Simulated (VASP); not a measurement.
# Si32Ni (a cell with a defect) in VASP: further runs, part 2 of 2

VASP 6.6.1.

## Step 4: Single point, LDA

Contents of INCAR:

```
PREC = Accurate ; ENCUT = 520
EDIFF = 1E-7 ; ISMEAR = 0
SIGMA = 0.02 ; LREAL = Auto
LASPH = True ; NELM = 100
ALGO = Normal ; ISIF = 2
LWAVE = False ; LCHARG = False
GGA = CA ; NBANDS = 91
```

Contents of KPOINTS:

```
Automatic mesh
0
Gamma
  2 2 2
  0.5 0.5 0.5
```

Contents of POSCAR:

```
Si32Ni
1.0
   -5.4019422872     -5.4019422872      5.4019422872
    5.4019422872     -5.4019422872     -5.4019422872
    5.4019422872      5.4019422872      5.4019422872
Si Ni
32 1
Direct
    0.2503418082      0.7500553106      0.7500434630
    0.0000261017      0.7490540041     -0.0000028693
    0.4997410851      0.4997284970      0.7496612856
    0.2516995606      0.5020652491     -0.0000085155
    0.0000024991      0.5020624723      0.2516754026
    0.7500697498      0.7500580874      0.2503271838
    0.4968490697      0.7464363345      0.4968257448
    0.0000001851     -0.0036174026      0.7479641183
    0.7483114934      0.2503749444      0.7483013118
    0.5031680006      0.2496015189     -0.0000041652
    0.2520310154      0.2484137980      0.2520265726
    0.0000191598      0.2496056841      0.5031666122
    0.7496769282      0.4997224806      0.4997172048
    0.7479715231     -0.0036211975     -0.0000026842
    0.5002884808      0.0000023140      0.2499376943
    0.2499495419     -0.0000025917      0.5002717275
    0.2499747180      0.7510178348      0.5008585535
    0.0000119401      0.7479294086      0.7495909406
    0.4995182948      0.4995357885      0.4995004309
    0.2509274309      0.5010662566      0.7500306898
    0.0000054610      0.4979040606     -0.0000134211
    0.7496219479      0.7479262616     -0.0000037024
    0.5008861362      0.7510264428      0.2499561136
    0.0000068494      0.0000262868      0.5004868353
    0.7491071331      0.2501507658      0.4991220485
    0.4991310267      0.2501531724      0.7490888989
    0.2572016557      0.2544569947     -0.0000045354
   -0.0000015735      0.2544565319      0.2571913816
    0.7500401309      0.5010588518      0.2508996631
    0.7428012531     -0.0027377190      0.7428001424
    0.5004886865      0.0000247133     -0.0000095336
    0.2504173366     -0.0016645865      0.2504021569
    0.0000060164      0.1539757287     -0.0000104592
```

Potentials or basis: VASP PAW LDA potentials, release 64 (Si, Ni).

On the command line:

```console
$ cat potpaw_LDA.64/Si/POTCAR potpaw_LDA.64/Ni/POTCAR > POTCAR
$ mpirun -np 1 vasp_std > vasp.out
```

OUTCAR:

```text
PREC = Accurate
   ENCUT = 520
   EDIFF = 1E-7
   ISMEAR = 0
   LREAL = Auto
   LASPH = True
   NELM = 100
   ISIF = 2
   GGA = CA

 ion  position               nearest neighbor table
   1  0.250  0.750  0.750-  20 2.33  17 2.33  18 2.33  31 2.34
   2  0.000  0.749  1.000-  32 2.34  18 2.34  22 2.34  21 2.35
   3  0.500  0.500  0.750-  26 2.33  20 2.33  22 2.33  19 2.34
   4  0.252  0.502  1.000-  20 2.33  23 2.33  27 2.33  21 2.34
   5  0.000  0.502  0.252-  29 2.33  17 2.33  28 2.33  21 2.34
   6  0.750  0.750  0.250-  29 2.33  23 2.33  22 2.33  24 2.34
   7  0.497  0.746  0.497-  30 2.32  19 2.33  23 2.34  17 2.34
   8  0.000  0.996  0.748-  24 2.33  33 2.33  18 2.33  27 2.39  30 2.39
   9  0.748  0.250  0.748-  26 2.33  25 2.33  30 2.33  21 2.34
  10  0.503  0.250  1.000-  27 2.32  31 2.33  29 2.34  26 2.34
  11  0.252  0.248  0.252-  19 2.33  33 2.33  32 2.33  28 2.39  27 2.39
  12  0.000  0.250  0.503-  28 2.32  24 2.33  20 2.34  25 2.34
  13  0.750  0.500  0.500-  25 2.33  29 2.33  18 2.33  19 2.34
  14  0.748  0.996  1.000-  31 2.33  33 2.33  22 2.33  28 2.39  30 2.39
  15  0.500  0.000  0.250-  23 2.33  25 2.33  32 2.33  31 2.34
  16  0.250  1.000  0.500-  17 2.33  26 2.33  32 2.33  24 2.34
[... 252 lines left out ...]
      1      -5.3649      2.00000
      2      -5.1592      2.00000
      3      -5.1592      2.00000
      4      -5.1309      2.00000
      5      -3.4484      2.00000
      6      -3.3148      2.00000
[... 325 lines left out ...]
     80       8.4407      0.00000
     81       8.5025      0.00000
 [bands above 81 left out]

------------------------ aborting loop because EDIFF is reached ----------------------------------------

  FORCE on cell =-STRESS in cart. coord.  units (eV):
  Direction    XX          YY          ZZ          XY          YZ          ZX
  --------------------------------------------------------------------------------------
  -------------------------------------------------------------------------------------
  Total        2.8729488      2.8719234      2.8724717     -0.5795427      0.5794551     -0.5793804
  in kB        7.3000975      7.2974919      7.2988851     -1.4726047      1.4723822     -1.4721924
  external PRESSURE =       7.2988248 kB  Pullay stress =       0.0000000 kB

 VOLUME and BASIS-vectors are now :
 -----------------------------------------------------------------------------
  energy-cutoff  :      520.00
  volume of cell :      630.54
      direct lattice vectors                 reciprocal lattice vectors
    -5.401942287 -5.401942287  5.401942287     0.000000000 -0.092559301  0.092559301
     5.401942287 -5.401942287 -5.401942287     0.092559301 -0.092559301  0.000000000
     5.401942287  5.401942287  5.401942287     0.092559301  0.000000000  0.092559301

 POSITION                                       TOTAL-FORCE (eV/Angst)
 -----------------------------------------------------------------------------------
      6.75112     -1.35240      1.35227         0.001878     -0.000405      0.002168
      9.44813      1.35544      1.35572        -0.003459      0.004112      0.003311
      4.04956     -1.34945      4.04969        -0.002349     -0.001914     -0.000496
      6.75436      1.33010      4.04944        -0.001110      0.001959      0.001264
      4.07163     -1.35259     -1.35256        -0.001781      0.001268      0.001451
      1.35219     -6.75135      1.35232         0.000500     -0.001920      0.002078
[... 25 lines left out ...]
      5.39287     -5.39303     -2.68755        -0.000999      0.001260     -0.001578
      6.23362      4.57009      4.57015         0.043825     -0.043252     -0.043574
 -----------------------------------------------------------------------------------
    total drift:                                0.001453      0.000193     -0.000775

  FREE ENERGIE OF THE ION-ELECTRON SYSTEM (eV)
  ---------------------------------------------------
  free  energy   TOTEN  =      -196.7939429753 eV

  energy  without entropy=     -196.7939429753  energy(sigma->0) =     -196.79394298
```

stdout:

```text
POSCAR found type information on POSCAR SiNi
 POSCAR found :  2 types and      33 ions
 scaLAPACK will be used
 LDA part: xc-table for (Slater(with rela. corr.)+CA(PZ))
 , standard interpolation
 POSCAR, INCAR and KPOINTS ok, starting setup
 FFT: planning ... GRIDC
 FFT: planning ... GRID_SOFT
 FFT: planning ... GRID
 WAVECAR not read
 entering main loop
```

Wall time 19 min (1 thread of Oxide Virtual Turin-like, shared host); peak memory 0.55 GiB.

Results:

```
Free energy            : -196.7939 eV
Pressure               : 0.7 GPa
Largest force          : 0.075 eV/Å
Band gap on the k mesh : 0.73 eV
```

Forces in eV/Å, atoms in the order of the input:
```
Si   0.002  0.000  0.002
Si  -0.003  0.004  0.003
Si  -0.002 -0.002  0.000
Si  -0.001  0.002  0.001
Si  -0.002  0.001  0.001
Si   0.001 -0.002  0.002
Si  -0.002  0.003 -0.001
Si  -0.005 -0.001  0.000
Si  -0.001  0.001  0.002
Si  -0.002 -0.001  0.002
Si   0.000 -0.001  0.005
Si   0.001  0.003  0.002
Si   0.002  0.002  0.000
Si   0.000  0.005  0.000
Si  -0.002  0.000 -0.002
Si   0.001  0.002 -0.002
Si  -0.002  0.001  0.001
Si   0.002  0.001  0.001
Si  -0.002  0.002  0.001
Si  -0.001  0.003  0.001
Si  -0.002  0.002  0.002
Si  -0.001 -0.002  0.001
Si  -0.001  0.003  0.001
Si  -0.001  0.001  0.002
Si  -0.001  0.001  0.003
Si  -0.001  0.001  0.003
Si  -0.012 -0.011  0.012
Si   0.011  0.011  0.012
Si  -0.003  0.001  0.001
Si  -0.012  0.011 -0.011
Si  -0.002  0.000  0.002
Si  -0.001  0.001 -0.002
Ni   0.044 -0.043 -0.044
```

Levels at points of the mesh, in eV from the valence-band top:
```tsv
k point	band 66	band 67	band 68	band 69	band 70	band 71	band 72	band 73
(0.25, 0.25, 0.25)	-0.46	-0.35	0.00	0.00	1.25	1.44	1.62	1.62
```

Spin polarisation is off, so any magnetic state and its effect on volume and gap are missing.

## Step 5: Summary

```tsv
cell	gap on the mesh (eV)	pressure (GPa)	largest force (eV/Å)
as given, atomic positions A	0.76	0.6	0.02
as given, atomic positions B	0.71	0.8	0.07
as given, atomic positions C	0.73	0.7	0.08
```

Alike in all rows: task single point; level LDA; potentials or basis VASP PAW LDA potentials, release 64 (Si, Ni); no spin polarisation; k mesh 2 × 2 × 2, shifted; cutoff (eV) 520; smearing gaussian 0.02 eV.

Total energies depend on the potentials used, so only differences within one code and one set of settings carry meaning.
